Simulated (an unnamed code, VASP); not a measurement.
## PC in VASP and in the unnamed code

```
P C
1.0
     1.46321    0.84478    3.19945
    -1.46321    0.84478    3.19945
     0.00000   -1.68957    3.19945
P C
1 1
Direct
  0.02873 0.02873 0.02873
  0.42687 0.42687 0.42687
```

Change from the starting cell: species swapped into the PbS type (R3m, No. 160).

Alike in both runs: functional PBE; k mesh 7 × 7 × 7; occupations gaussian, width 0.2 eV; no spin polarisation.

The unnamed code relaxed the structure, and its values are those at the end. VASP's run is a single point on that final structure, the one shown.

|  | VASP | unnamed code |
| --- | --- | --- |
| version | VASP 6.6.1 | unnamed code |
| potentials or method | VASP PAW PBE potentials, release 64 (P, C), cutoff 600 eV | scalar-relativistic, plane waves, PAW |
| valence electrons in the cell | 9 | 9 |

```csv
,VASP,unnamed code,unnamed code less VASP
gap on the k mesh at the Fermi level (eV),none,none,-
pressure (GPa),-0.5,0.0,+0.54
rms of the force components (eV/Å),0.016,0.005,-0.0108
```

A gap of «none» marks a metal or a gap that the smearing closes. With one functional, cell and mesh, what is left measures potentials, basis and numerics.

The k mesh is coarse, so the values compare programs but aren't converged.

Cost of the runs:

- unnamed code: 12 s of wall time on 1 thread of an Intel Xeon 6975P-C (Granite Rapids), started by `dft run input.yaml --threads 1 --pin off --max-ram 2560MiB --backend cpu --events-out ev --progress --plain --runs-dir out`.

Each time is that of a single run on a host shared with other jobs, which can slow it. The unnamed code's time covers its whole relaxation, of 12 steps. The unnamed code was a development build. These times show the scale of the cost.
